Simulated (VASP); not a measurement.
# GaSe (P6_3/mmc) in VASP: further runs

Aim: see how the results for GaSe move with the level of theory and the settings. Levels: PBE, PBE+D3(BJ), LDA. Tasks: relaxation of cell and atoms.

All numbers are computed with VASP 6.6.1; they aren't measurements. Logs are shortened: lines on timing, memory, paths and dates and some standing lists are left out, and cuts for length are marked.

### 1 The cell of the first run

The structure is hexagonal, space group P6_3/mmc (No. 194). Conventional cell: a = 3.742 Å, b = 3.742 Å, c = 15.919 Å, α = 90.00°, β = 90.00°, γ = 120.00°. Within 3.1 Å of Ga (site symmetry 3m) lie 1 Ga at 2.32 Å and 3 Se at 2.48 Å. Within 3.3 Å of Se (site symmetry 3m) lie 3 Ga at 2.48 Å.

### 2 Relaxation of cell and atoms, PBE

Input file INCAR:

```
  PREC = Accurate
  ENCUT = 500
  EDIFF = 1E-7
  ISMEAR = 0
  SIGMA = 0.01
  LREAL = False
  LASPH = True
  NELM = 120
  ALGO = Normal
  ISIF = 3
  LWAVE = False
  LCHARG = False
  GGA = PE
  IBRION = 2
  NSW = 80
  EDIFFG = -0.005
  GGA_COMPAT = False
  NELMIN = 4
```

Input file KPOINTS:

```
Automatic mesh
0
Gamma
  6 6 2
```

Input file POSCAR:

```
GaSe
1.0
    3.7420000000      0.0000000000      0.0000000000
   -1.8710000000      3.2406670600      0.0000000000
    0.0000000000      0.0000000000     15.9190000000
Ga Se
4 4
Direct
    0.3333333300      0.6666666700      0.1770000000
    0.6666666700      0.3333333300      0.6770000000
    0.3333333300      0.6666666700      0.3230000000
    0.6666666700      0.3333333300      0.8230000000
    0.3333333300      0.6666666700      0.6000000000
    0.6666666700      0.3333333300      0.1000000000
    0.3333333300      0.6666666700      0.9000000000
    0.6666666700      0.3333333300      0.4000000000
```

Potentials or basis: VASP PAW PBE potentials, release 64 (Ga_d, Se).

Command:

```console
$ cat potpaw_PBE.64/Ga_d/POTCAR potpaw_PBE.64/Se/POTCAR > POTCAR
$ mpirun -np 1 vasp_std > vasp.out
```

OUTCAR:

```text
PREC = Accurate
   ENCUT = 500
   EDIFF = 1E-7
   ISMEAR = 0
   LREAL = False
   LASPH = True
   NELM = 120
   ISIF = 3
   GGA = PE
   IBRION = 2
   NSW = 80
   EDIFFG = -0.005
   NELMIN = 4

 ion  position               nearest neighbor table
   1  0.333  0.667  0.177-   3 2.32   6 2.48   6 2.48   6 2.48
   2  0.667  0.333  0.677-   4 2.32   5 2.48   5 2.48   5 2.48
   3  0.333  0.667  0.323-   1 2.32   8 2.48   8 2.48   8 2.48
   4  0.667  0.333  0.823-   2 2.32   7 2.48   7 2.48   7 2.48
   5  0.333  0.667  0.600-   2 2.48   2 2.48   2 2.48
   6  0.667  0.333  0.100-   1 2.48   1 2.48   1 2.48
   7  0.333  0.667  0.900-   4 2.48   4 2.48   4 2.48
   8  0.667  0.333  0.400-   3 2.48   3 2.48   3 2.48

  LATTYP: Found a hexagonal cell.
 ALAT       =     3.7420000000
 C/A-ratio  =     4.2541421700

  Lattice vectors:

 A1 = (   3.7420000000,   0.0000000000,   0.0000000000)
 A2 = (  -1.8710000000,   3.2406670600,   0.0000000000)
 A3 = (   0.0000000000,   0.0000000000,  15.9190000000)

Analysis of symmetry for initial positions (statically):
=====================================================================
 Subroutine PRICEL returns:
 Original cell was already a primitive cell.

 Routine SETGRP: Setting up the symmetry group for a
 hexagonal supercell.

 Subroutine GETGRP returns: Found 24 space group operations
 (whereof 12 operations were pure point group operations)
 out of a pool of 24 trial point group operations.

The static configuration has the point symmetry D_3d.
 The point group associated with its full space group is D_6h.

Analysis of symmetry for dynamics (positions and initial velocities):
=====================================================================
 Subroutine PRICEL returns:
 Original cell was already a primitive cell.

 Routine SETGRP: Setting up the symmetry group for a
 hexagonal supercell.

 Subroutine GETGRP returns: Found 24 space group operations
 (whereof 12 operations were pure point group operations)
 out of a pool of 24 trial point group operations.

The dynamic configuration has the point symmetry D_3d.
 The point group associated with its full space group is D_6h.

 Subroutine INISYM returns: Found 24 space group operations
[... 96 lines left out ...]
   ENCUT  =  500.0 eV  36.75 Ry    6.06 a.u.   6.82  6.82 29.02*2*pi/ulx,y,z
   NELM   =    120;   NELMIN=  4; NELMDL= -5     # of ELM steps
   EDIFF  = 0.1E-06   stopping-criterion for ELM
   LREAL  =      F    real-space projection
   EDIFFG = -.5E-02   stopping-criterion for IOM
   NSW    =     80    number of steps for IOM
   IBRION =      2    ionic relax: 0-MD 1-quasi-New 2-CG
   NFREE  =      1    steps in history (QN), initial steepest desc. (CG)
   ISIF   =      3    stress and relaxation
   ISYM   =      2    0-nonsym 1-usesym 2-fastsym
   POTIM  = 0.5000    time-step for ionic-motion
   TEBEG  =    0.0;   TEEND  =   0.0 temperature during run
   PSTRESS=    0.0 pullay stress
   NELECT =      76.0000    total number of electrons
   NUPDOWN=      -1.0000    fix difference up-down
   EMIN   =  10.00;   EMAX   =-10.00  energy-range for DOS
   EFERMI =   0.00;   METHOD = LEGACY
   ISMEAR =     0;   SIGMA  =   0.01  broadening in eV -4-tet -1-fermi 0-gaus
   EFERMI_NEDOS =   21; number of points for ismear=-14 and -15
   IALGO  =     38    algorithm
   IMIX   =      4    mixing-type and parameters
     AMIX     =   0.40;   BMIX     =  1.00
     AMIX_MAG =   1.60;   BMIX_MAG =  1.00
  volume/ion in A,a.u.               =      24.13       162.84
  Fermi-wavevector in a.u.,A,eV,Ry     =   1.199853  2.267393 19.587589  1.439647
  Thomas-Fermi vector in A             =   2.335705
   LORBIT       =      0    0 simple, 1 ext, 2 COOP (PROOUT), +10 PAW based schemes
   GGA     = PE    functional components
   LHFCALC =     F    Hartree Fock is set to
   AEXX    =    0.0000 exact exchange contribution
   IVDW    =     0    specifies the selected vdW correction
   LEPSILON=     F    determine dielectric tensor
   LRPA    =     F    only Hartree local field effects (RPA)
 conjugate gradient relaxation of ions
 non-spin polarized calculation
 Gauss-broadening in eV      SIGMA  =   0.01
  energy-cutoff  :      500.00
  volume of cell :      193.04
 maximum number of plane-waves:      4932
 NGX is ok and might be reduce to    28

--------------------------------------- Ionic step        1  -------------------------------------------

 number of electron      76.0000014 magnetization

 Free energy of the ion-electron system (eV)
  ---------------------------------------------------
  ext. energy  EPLUGINS =         0.00000000
  ---------------------------------------------------
  free energy    TOTEN  =       -30.03076123 eV

  energy without entropy =      -30.03076123  energy(sigma->0) =      -30.03076123

------------------------ aborting loop because EDIFF is reached ----------------------------------------

  FORCE on cell =-STRESS in cart. coord.  units (eV):
  Direction    XX          YY          ZZ          XY          YZ          ZX
  --------------------------------------------------------------------------------------
  -------------------------------------------------------------------------------------
  Total        2.6974041      2.6974041      5.9932055      0.0000000      0.0000000      0.0000000
  in kB       22.3873464     22.3873464     49.7411441      0.0000000      0.0000000      0.0000000
  external PRESSURE =      31.5052789 kB  Pullay stress =       0.0000000 kB
[... 107 lines left out ...]
  FREE ENERGIE OF THE ION-ELECTRON SYSTEM (eV)
  ---------------------------------------------------
  free  energy   TOTEN  =       -30.2640727320 eV

  energy  without entropy=      -30.2640727320  energy(sigma->0) =      -30.26407273

[... ionic steps 4 to 17 ...]

--------------------------------------- Ionic step       18  -------------------------------------------

 number of electron      76.0000042 magnetization

------------------------ aborting loop because EDIFF is reached ----------------------------------------
[... 79 lines left out ...]
--------------------------------------- Ionic step       20  -------------------------------------------

 number of electron      76.0000042 magnetization

 Free energy of the ion-electron system (eV)
  ---------------------------------------------------
  ext. energy  EPLUGINS =         0.00000000
  ---------------------------------------------------
  free energy    TOTEN  =       -30.33334085 eV

  energy without entropy =      -30.33334085  energy(sigma->0) =      -30.33334085

 E-fermi :   2.1487     XC(G=0):  -8.5809

 val. band max:        2.0784324469   @ k =   0.0000   0.0000   0.0000
 cond. band min:       3.2180360133   @ k =   0.0000   0.0000   0.0000
 fundamental gap:      1.1396035664
 Fermi energy:         2.1486969840

 k-point     1 :       0.0000    0.0000    0.0000
  band No.  band energies     occupation
      1     -12.6814      2.00000
      2     -12.6813      2.00000
      3     -12.5696      2.00000
      4     -12.5696      2.00000
      5     -12.5696      2.00000
      6     -12.5696      2.00000
[... 696 lines left out ...]
  FREE ENERGIE OF THE ION-ELECTRON SYSTEM (eV)
  ---------------------------------------------------
  free  energy   TOTEN  =       -30.3333408460 eV

  energy  without entropy=      -30.3333408460  energy(sigma->0) =      -30.33334085

 reached required accuracy - stopping structural energy minimisation
```

OSZICAR:

```text
N       E                     dE             d eps       ncg     rms          rms(c)
DAV:   1     0.728552667634E+03    0.72855E+03   -0.34216E+04  1330   0.233E+03
DAV:   2     0.925346177349E+02   -0.63602E+03   -0.62010E+03  1380   0.619E+02
DAV:   3    -0.222446811328E+02   -0.11478E+03   -0.11067E+03  1555   0.182E+02
DAV:   4    -0.301987102109E+02   -0.79540E+01   -0.78830E+01  1439   0.490E+01
[... 208 lines left out ...]
DAV:   3    -0.303333577258E+02    0.14628E-03   -0.26371E-04  1743   0.122E-01    0.266E-02
DAV:   4    -0.303333415249E+02    0.16201E-04   -0.75516E-05  1496   0.549E-02    0.716E-03
DAV:   5    -0.303333410025E+02    0.52242E-06   -0.71907E-06  1524   0.284E-02    0.277E-03
DAV:   6    -0.303333409036E+02    0.98878E-07   -0.23777E-06  1432   0.182E-02    0.166E-03
DAV:   7    -0.303333408460E+02    0.57638E-07   -0.22586E-07   964   0.518E-03
  20 F= -.30333341E+02 E0= -.30333341E+02  d E =-.102311E-04
```

Wall time 33 min (1 thread of Oxide Virtual Turin-like, shared host); peak memory 0.32 GiB.

Results:

```
Free energy                           : -30.3333 eV
Relaxed volume                        : 27.63 Å³/atom
Relaxed cell                          : a = 3.820 Å, b = 3.820 Å, c = 17.492 Å, α = 90.00°, β = 90.00°, γ = 120.00°
Space group after relaxing (to 0.1 Å) : P6_3/mmc (No. 194)
Energy gained by relaxing             : 37.8 meV/atom
Ionic steps                           : 20
Pressure after relaxing               : 0.0 GPa
Largest force after relaxing          : 0.005 eV/Å
Band gap on the k mesh                : 1.14 eV
```

Forces on the atoms (eV/Å):
```
Ga   0.000  0.000  0.001
Ga   0.000  0.000  0.001
Ga   0.000  0.000 -0.001
Ga   0.000  0.000 -0.001
Se   0.000  0.000  0.005
Se   0.000  0.000  0.005
Se   0.000  0.000 -0.005
Se   0.000  0.000 -0.005
```

The path:
```tsv
step	energy change (eV)	largest force (eV/Å)	pressure (GPa)	volume (Å³)
1	0.0000	1.2300	3.15	193.04
2	-0.2258	0.2279	-0.19	206.58
3	-0.2333	0.2144	0.25	204.26
4	-0.2482	0.1771	0.02	205.88
5	-0.2540	0.1385	-0.22	207.64
6	-0.2588	0.0950	0.20	206.98
7	-0.2591	0.1173	0.31	206.81
8	-0.2633	0.1084	0.29	207.38
9	-0.2742	0.0809	0.26	209.10
10	-0.2894	0.0253	0.20	212.54
11	-0.2994	0.1002	0.22	219.38
12	-0.2870	0.2351	-0.54	225.50
13	-0.3025	0.0164	-0.03	221.27
14	-0.3025	0.0133	-0.03	221.22
15	-0.3025	0.0111	0.00	221.18
16	-0.3026	0.0123	-0.02	221.14
17	-0.3026	0.0067	-0.02	221.15
18	-0.3026	0.0080	-0.02	221.15
19	-0.3025	0.0092	0.06	220.90
20	-0.3026	0.0049	0.00	221.07
```

Final structure:
```
Ga Se
1.0
     3.82011    0.00000    0.00000
    -1.91005    3.30831    0.00000
     0.00000    0.00000   17.49248
Ga Se
4 4
Direct
  0.33333 0.66667 0.17942
  0.66667 0.33333 0.67942
  0.33333 0.66667 0.32058
  0.66667 0.33333 0.82058
  0.33333 0.66667 0.61243
  0.66667 0.33333 0.11243
  0.33333 0.66667 0.88757
  0.66667 0.33333 0.38757
```

Caveat: this functional lacks dispersion, which binds layers or chains, so the pressure and a relaxed spacing across them are unreliable.

(Continued in part 2 of 2.)
